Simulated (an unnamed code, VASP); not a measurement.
# One calculation of CdS, two programs

```xyz
2
Lattice="4.3251 0.0000 0.0000 -2.1625 3.6349 0.0000 0.0000 0.0000 5.8042" Properties=species:S:1:pos:R:3 pbc="T T T"
Cd    0.0000    0.0000    2.5695
S     2.1625    1.2116    2.5208
```

Change from the starting cell: strain +0.0150 x Voigt [1, -1, 0, 0, 0, 0], atoms carried along.

Alike in both runs: task single point; functional LDA; k mesh 9 × 9 × 6; occupations gaussian, width 0.05 eV; no spin polarisation.

|  | VASP | unnamed code |
| --- | --- | --- |
| version | VASP 6.6.1 | unnamed code |
| potentials or method | VASP PAW LDA potentials, release 64 (Cd, S) | scalar-relativistic, plane waves, PAW |
| plane-wave cutoff (eV) | 520 | 420 |
| valence electrons in the cell | 18 | 26 |

|  | VASP | unnamed code | unnamed code less VASP |
| --- | --- | --- | --- |
| gap on the k mesh at the Fermi level (eV) | 1.25 | 1.22 | -0.026 |
| least direct gap on the mesh (eV) | 1.25 | 1.23 | -0.026 |
| pressure (GPa) | -2.2 | -2.5 | -0.23 |
| traceless stress, the component that is largest in VASP (GPa) | 2.11 | 2.36 | +0.243 |
| rms of the force components (eV/Å) | 0.136 | 0.128 | -0.0074 |

LDA's correlation is that of Perdew and Zunger in VASP and of Perdew and Wang (1992) in the unnamed code. Atom by atom the forces differ by 0.008 eV/Å (rms over components). VASP's potentials hold 18 valence electrons a cell and the unnamed code's 26, so a difference there can come from the potentials and not from the codes.
